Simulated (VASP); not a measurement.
# VBiSe3 (P6_3/mmc) in VASP: further runs

Runs on VBiSe3. Level: PBE. Tasks: single point.

Everything below comes from runs of VASP 6.6.1. Logs are shortened: lines on timing, memory, paths and dates and some standing lists are left out, and cuts for length are marked.

## Step 1: The cell of the first run

It takes space group P6_3/mmc (No. 194, hexagonal). Conventional cell: a = 7.144 Å, b = 7.144 Å, c = 6.001 Å, α = 90.00°, β = 90.00°, γ = 120.00°. V (site symmetry -3m) has 6 Se at 2.55 Å and 2 V at 3.00 Å within 3.4 Å. Within 4.7 Å of Bi (site symmetry -6m2) lie 12 Se at 3.57 to 3.64 Å and 6 V at 4.39 Å. Within 3.4 Å of Se (site symmetry mm2) lie 2 V at 2.55 Å.

## Step 2: Single point, PBE, collinear spin, ferromagnetic start

Input file INCAR:

```
SYSTEM = VBiSe3
ALGO = Normal
EDIFF = 1E-6
ENCUT = 520
GGA = PE
ISIF = 2
ISMEAR = 0
ISPIN = 2
LASPH = .True.
LCHARG = .False.
LMAXMIX = 4
LORBIT = 11
LREAL = .False.
LWAVE = .False.
MAGMOM = 2 2 0 0 0 0 0 0 0 0
NBANDS = 61
NELM = 150
PREC = Accurate
SIGMA = 0.1
```

Input file KPOINTS:

```
k-points
0
Gamma
  3 3 4
  0 0 0
```

Input file POSCAR:

```
VBiSe3
1.0
    7.1443350000      0.0000000000      0.0000000000
   -3.5721675000      6.1871756000      0.0000000000
    0.0000000000      0.0000000000      6.0012414000
V Bi Se
2 2 6
Direct
    0.0000000000      0.0000000000      0.0000000000
    0.0000000000      0.0000000000      0.5000000000
    0.3333333300      0.6666666700      0.7500000000
    0.6666666700      0.3333333300      0.2500000000
    0.8333333300      0.6666666700      0.7500000000
    0.3333333300      0.1666666700      0.7500000000
    0.8333333300      0.1666666700      0.7500000000
    0.1666666700      0.3333333300      0.2500000000
    0.6666666700      0.8333333300      0.2500000000
    0.1666666700      0.8333333300      0.2500000000
```

Potentials or basis: VASP PAW PBE potentials, release 64 (V_sv, Bi_d, Se).

Launch:

```bash
cat potpaw_PBE.64/V_sv/POTCAR potpaw_PBE.64/Bi_d/POTCAR potpaw_PBE.64/Se/POTCAR > POTCAR
mpirun -np 1 vasp_std > vasp.out
```

OUTCAR:

```text
SYSTEM = VBiSe3
   EDIFF = 1E-6
   ENCUT = 520
   GGA = PE
   ISIF = 2
   ISMEAR = 0
   ISPIN = 2
   LASPH = .True.
   LORBIT = 11
   LREAL = .False.
   NELM = 150
   PREC = Accurate

 ion  position               nearest neighbor table
   1  0.000  0.000  0.000-   5 2.55   8 2.55   6 2.55   9 2.55   7 2.55  10 2.55
   2  0.000  0.000  0.500-   5 2.55   8 2.55   6 2.55   9 2.55   7 2.55  10 2.55
   3  0.333  0.667  0.750-
   4  0.667  0.333  0.250-
   5  0.833  0.667  0.750-   1 2.55   2 2.55
   6  0.333  0.167  0.750-   1 2.55   2 2.55
   7  0.833  0.167  0.750-   1 2.55   2 2.55
   8  0.167  0.333  0.250-   1 2.55   2 2.55
   9  0.667  0.833  0.250-   1 2.55   2 2.55
  10  0.167  0.833  0.250-   1 2.55   2 2.55

  LATTYP: Found a hexagonal cell.
 ALAT       =     7.1443350000
 C/A-ratio  =     0.8400000000

  Lattice vectors:

 A1 = (   7.1443350000,   0.0000000000,   0.0000000000)
 A2 = (  -3.5721675000,   6.1871756000,   0.0000000000)
 A3 = (   0.0000000000,   0.0000000000,   6.0012414000)

Analysis of symmetry for initial positions (statically):
=====================================================================
 Subroutine PRICEL returns:
 Original cell was already a primitive cell.

 Routine SETGRP: Setting up the symmetry group for a
 hexagonal supercell.

 Subroutine GETGRP returns: Found 24 space group operations
 (whereof 12 operations were pure point group operations)
 out of a pool of 24 trial point group operations.

The static configuration has the point symmetry D_3d.
 The point group associated with its full space group is D_6h.

Analysis of symmetry for dynamics (positions and initial velocities):
=====================================================================
 Subroutine PRICEL returns:
 Original cell was already a primitive cell.

 Routine SETGRP: Setting up the symmetry group for a
 hexagonal supercell.

 Subroutine GETGRP returns: Found 24 space group operations
 (whereof 12 operations were pure point group operations)
 out of a pool of 24 trial point group operations.

The dynamic configuration has the point symmetry D_3d.
 The point group associated with its full space group is D_6h.

Analysis of structural, dynamic, and magnetic symmetry:
=====================================================================
 Subroutine PRICEL returns:
 Original cell was already a primitive cell.

 Routine SETGRP: Setting up the symmetry group for a
 hexagonal supercell.

 Subroutine GETGRP returns: Found 24 space group operations
 (whereof 12 operations were pure point group operations)
 out of a pool of 24 trial point group operations.

The overall configuration has the point symmetry D_3d.
 The point group associated with its full space group is D_6h.

 Subroutine INISYM returns: Found 24 space group operations
 (whereof 12 operations are pure point group operations),
 and found     1 'primitive' translations

----------------------------------------------------------------------------------------

                                     Primitive cell

  volume of cell :     265.2744

  direct lattice vectors                    reciprocal lattice vectors
     7.144335000  0.000000000  0.000000000     0.139971040  0.080812318  0.000000000
    -3.572167500  6.187175600  0.000000000     0.000000000  0.161624635  0.000000000
     0.000000000  0.000000000  6.001241400     0.000000000  0.000000000  0.166632190

  length of vectors
     7.144335000  7.144334997  6.001241400     0.161624635  0.161624635  0.166632190

  position of ions in fractional coordinates (direct lattice)
     0.000000000  0.000000000  0.000000000
     0.000000000  0.000000000  0.500000000
     0.333333330  0.666666670  0.750000000
     0.666666670  0.333333330  0.250000000
     0.833333330  0.666666670  0.750000000
     0.333333330  0.166666670  0.750000000
     0.833333330  0.166666670  0.750000000
     0.166666670  0.333333330  0.250000000
     0.666666670  0.833333330  0.250000000
     0.166666670  0.833333330  0.250000000

  ion indices of the primitive-cell ions
   primitive index   ion index
                 1           1
[... 55 lines left out ...]
 SYSTEM =  VBiSe3
   PREC   = accura    normal or accurate (medium, high low for compatibility)
   ISTART =      0    job   : 0-new  1-cont  2-samecut
   ICHARG =      2    charge: 1-file 2-atom 10-const
   ISPIN  =      2    spin polarized calculation?
   LNONCOLLINEAR =      F non collinear calculations
   LSORBIT =      F    spin-orbit coupling
   LASPH  =      T    aspherical Exc in radial PAW
   ENCUT  =  520.0 eV  38.22 Ry    6.18 a.u.  13.28 13.28 11.16*2*pi/ulx,y,z
   NELM   =    150;   NELMIN=  2; NELMDL= -5     # of ELM steps
   EDIFF  = 0.1E-05   stopping-criterion for ELM
   LREAL  =      F    real-space projection
   EDIFFG = 0.1E-04   stopping-criterion for IOM
   NSW    =      0    number of steps for IOM
   IBRION =     -1    ionic relax: 0-MD 1-quasi-New 2-CG
   NFREE  =      0    steps in history (QN), initial steepest desc. (CG)
   ISIF   =      2    stress and relaxation
   ISYM   =      2    0-nonsym 1-usesym 2-fastsym
   POTIM  = 0.5000    time-step for ionic-motion
   TEBEG  =    0.0;   TEEND  =   0.0 temperature during run
   PSTRESS=    0.0 pullay stress
   NELECT =      92.0000    total number of electrons
   NUPDOWN=      -1.0000    fix difference up-down
   EMIN   =  10.00;   EMAX   =-10.00  energy-range for DOS
   EFERMI =   0.00;   METHOD = LEGACY
   ISMEAR =     0;   SIGMA  =   0.10  broadening in eV -4-tet -1-fermi 0-gaus
   EFERMI_NEDOS =   21; number of points for ismear=-14 and -15
   IALGO  =     38    algorithm
   IMIX   =      4    mixing-type and parameters
     AMIX     =   0.40;   BMIX     =  1.00
     AMIX_MAG =   1.60;   BMIX_MAG =  1.00
  volume/ion in A,a.u.               =      26.53       179.02
  Fermi-wavevector in a.u.,A,eV,Ry     =   1.150197  2.173558 17.999878  1.322954
  Thomas-Fermi vector in A             =   2.286863
   LORBIT       =     11    0 simple, 1 ext, 2 COOP (PROOUT), +10 PAW based schemes
   GGA     = PE    functional components
   LHFCALC =     F    Hartree Fock is set to
   AEXX    =    0.0000 exact exchange contribution
   IVDW    =     0    specifies the selected vdW correction
   LEPSILON=     F    determine dielectric tensor
   LRPA    =     F    only Hartree local field effects (RPA)
 spin polarized calculation
 Gauss-broadening in eV      SIGMA  =   0.10
  energy-cutoff  :      520.00
  volume of cell :      265.27
 maximum number of plane-waves:      7168
 NGX is ok and might be reduce to    54
   NGX = 27   NGY = 27   NGZ = 23

 number of electron      92.0000004 magnetization       4.0237156

 Free energy of the ion-electron system (eV)
  ---------------------------------------------------
  ext. energy  EPLUGINS =         0.00000000
  ---------------------------------------------------
  free energy    TOTEN  =       -48.24723949 eV

  energy without entropy =      -48.19181618  energy(sigma->0) =      -48.21952783

 E-fermi :   4.2767     XC(G=0):  -9.5484

 val. band max:        4.2660766124   @ k =   0.0000   0.0000   0.0000
 cond. band min:       4.2805880190   @ k =   0.0000   0.0000   0.2500
 fundamental gap:      0.0145114066
 Fermi energy:         4.2767411855

 spin component 1

 k-point     1 :       0.0000    0.0000    0.0000
  band No.  band energies     occupation
      1     -60.8384      1.00000
      2     -60.8232      1.00000
      3     -34.7601      1.00000
      4     -34.6770      1.00000
      5     -34.6770      1.00000
      6     -34.6572      1.00000
[... 538 lines left out ...]
     57       6.5286      0.00000
     58       6.5286      0.00000
 Fermi energy:         4.2767411855

 spin component 2

 k-point     1 :       0.0000    0.0000    0.0000
  band No.  band energies     occupation
      1     -59.3034      1.00000
      2     -59.2877      1.00000
      3     -33.2722      1.00000
      4     -33.1419      1.00000
      5     -33.1419      1.00000
      6     -33.1200      1.00000
[... 538 lines left out ...]
     57       7.1876      0.00000
     58       7.1876      0.00000
 [bands above 58 left out]

------------------------ aborting loop because EDIFF is reached ----------------------------------------

  FORCE on cell =-STRESS in cart. coord.  units (eV):
  Direction    XX          YY          ZZ          XY          YZ          ZX
  --------------------------------------------------------------------------------------
  -------------------------------------------------------------------------------------
  Total       -8.1337774     -8.1337774     -7.1777351     -0.0000000      0.0000000      0.0000000
  in kB      -49.1255603    -49.1255603    -43.3513532     -0.0000000      0.0000000      0.0000000
  external PRESSURE =     -47.2008246 kB  Pullay stress =       0.0000000 kB

 VOLUME and BASIS-vectors are now :
 -----------------------------------------------------------------------------
  energy-cutoff  :      520.00
  volume of cell :      265.27
      direct lattice vectors                 reciprocal lattice vectors
     7.144335000  0.000000000  0.000000000     0.139971040  0.080812318  0.000000000
    -3.572167500  6.187175600  0.000000000     0.000000000  0.161624635  0.000000000
     0.000000000  0.000000000  6.001241400     0.000000000  0.000000000  0.166632190

 POSITION                                       TOTAL-FORCE (eV/Angst)
 -----------------------------------------------------------------------------------
      0.00000      0.00000      0.00000        -0.000000     -0.000000      0.000000
      0.00000      0.00000      3.00062        -0.000000     -0.000000      0.000000
     -0.00000      4.12478      4.50093        -0.000000     -0.000000      0.000000
      3.57217      2.06239      1.50031        -0.000000     -0.000000     -0.000000
      3.57217      4.12478      4.50093        -0.000000      0.236762      0.000000
      1.78608      1.03120      4.50093        -0.205042     -0.118381      0.000000
      5.35825      1.03120      4.50093         0.205042     -0.118381      0.000000
      0.00000      2.06239      1.50031        -0.000000     -0.236762     -0.000000
      1.78608      5.15598      1.50031         0.205042      0.118381     -0.000000
     -1.78608      5.15598      1.50031        -0.205042      0.118381     -0.000000
 -----------------------------------------------------------------------------------
    total drift:                                0.000000      0.000000      0.000000

  FREE ENERGIE OF THE ION-ELECTRON SYSTEM (eV)
  ---------------------------------------------------
  free  energy   TOTEN  =       -48.2472394888 eV

  energy  without entropy=      -48.1918161782  energy(sigma->0) =      -48.21952783

 total charge

# of ion       s       p       d       tot
------------------------------------------
    1        2.228   6.185   2.969  11.382
    2        2.228   6.185   2.969  11.382
    3        1.590   0.985   9.907  12.483
    4        1.590   0.985   9.907  12.483
    5        1.483   2.263   0.027   3.774
    6        1.483   2.263   0.027   3.774
    7        1.483   2.263   0.027   3.774
    8        1.483   2.263   0.027   3.774
    9        1.483   2.263   0.027   3.774
   10        1.483   2.263   0.027   3.774
--------------------------------------------------
tot         16.535  27.919  25.916  70.370

 magnetization (x)

# of ion       s       p       d       tot
------------------------------------------
    1        0.023   0.019   1.497   1.538
    2        0.023   0.019   1.497   1.538
    3       -0.001   0.472  -0.000   0.471
    4       -0.001   0.472  -0.000   0.471
    5        0.001  -0.158   0.007  -0.149
    6        0.001  -0.158   0.007  -0.149
    7        0.001  -0.158   0.007  -0.149
    8        0.001  -0.158   0.007  -0.149
    9        0.001  -0.158   0.007  -0.149
   10        0.001  -0.158   0.007  -0.149
--------------------------------------------------
tot          0.053   0.033   3.039   3.124
```

Run time: 15 min. Hardware: 1 thread of Intel Xeon 8259CL, shared host; peak memory 0.59 GiB.

Results:

```
Free energy                                           : -48.2472 eV
Pressure                                              : -4.7 GPa
Largest force                                         : 0.237 eV/Å
Band gap on the k mesh                                : zero (filled and empty bands overlap)
Net moment                                            : 4.02 μB per cell
Site moments                                          : V +1.54; Bi +0.47; Se -0.15 μB
Valence electrons inside the program's atomic spheres : V 11.38; Bi 12.48; Se 3.77
```

Forces on the atoms (eV/Å):
```
V    0.000  0.000  0.000
V    0.000  0.000  0.000
Bi   0.000  0.000  0.000
Bi   0.000  0.000  0.000
Se   0.000  0.237  0.000
Se  -0.205 -0.118  0.000
Se   0.205 -0.118  0.000
Se   0.000 -0.237  0.000
Se   0.205  0.118  0.000
Se  -0.205  0.118  0.000
```

Caveat: the cell stands under tension; spin-orbit coupling is left out, which moves the levels of the heavy elements. With open d or f shells a metallic result of PBE can be an artefact of self-interaction; +U or a hybrid may open a gap.

## Step 3: Single point, PBE

This run uses another cell than the first one, of 22.67 Å³/atom.

Input file INCAR:

```
  PREC = Accurate
  ENCUT = 520
  EDIFF = 1E-7
  ISMEAR = 0
  SIGMA = 0.1
  LREAL = False
  LASPH = True
  NELM = 80
  ALGO = Normal
  ISIF = 2
  LWAVE = False
  LCHARG = False
  GGA = PE
  NBANDS = 57
```

Input file KPOINTS:

```
Automatic mesh
0
Gamma
  6 6 8
```

Input file POSCAR:

```
VBiSe3
1.0
    6.9972897821      0.0000000000      0.0000000000
   -3.4986448910      6.0598307089      0.0000000000
    0.0000000000      0.0000000000      5.3454086484
V Bi Se
2 2 6
Direct
    0.0000000000      0.0000000000      0.0000000000
    0.0000000000      0.0000000000      0.5000000000
    0.3333333333      0.6666666667      0.7500000000
    0.6666666667      0.3333333333      0.2500000000
    0.8267383678      0.6534767355      0.7500000000
    0.3465232645      0.1732616322      0.7500000000
    0.8267383678      0.1732616322      0.7500000000
    0.1732616322      0.3465232645      0.2500000000
    0.6534767355      0.8267383678      0.2500000000
    0.1732616322      0.8267383678      0.2500000000
```

Potentials or basis: VASP PAW PBE potentials, release 64 (V_sv, Bi_d, Se).

Launch:

```bash
cat potpaw_PBE.64/V_sv/POTCAR potpaw_PBE.64/Bi_d/POTCAR potpaw_PBE.64/Se/POTCAR > POTCAR
mpirun -np 1 vasp_std > vasp.out
```

It took 14 min on 1 thread of Intel Xeon 8259CL, shared host; peak memory 0.58 GiB.

The run converged. Its results:

```
Free energy            : -48.9745 eV
Pressure               : 0.1 GPa
Largest force          : 0.016 eV/Å
Band gap on the k mesh : zero (bands 46 and 47 overlap by 0.60 eV)
```

Forces on the atoms (eV/Å):
```
V    0.000  0.000  0.000
V    0.000  0.000  0.000
Bi   0.000  0.000  0.000
Bi   0.000  0.000  0.000
Se   0.000 -0.016  0.000
Se   0.014  0.008  0.000
Se  -0.014  0.008  0.000
Se   0.000  0.016  0.000
Se  -0.014 -0.008  0.000
Se   0.014 -0.008  0.000
```

Levels at points of the mesh, in eV from the Fermi level:
```
           k point  band 43  band 44  band 45  band 46  band 47  band 48  band 49  band 50
(0.00, 0.00, 0.00)    -1.47    -1.47    -0.55    -0.55    -0.45     0.33     0.88     0.88
(0.50, 0.00, 0.00)    -1.12    -0.90    -0.48    -0.44    -0.36     0.07     0.37     0.72
(0.00, 0.00, 0.50)    -0.53    -0.53    -0.08    -0.08    -0.08    -0.08    -0.05    -0.05
(0.50, 0.00, 0.50)    -0.61    -0.61    -0.27    -0.27     0.46     0.46     0.55     0.55
```

Caveat: spin-orbit coupling is left out, which moves the levels of the heavy elements; the run has no spin polarisation.
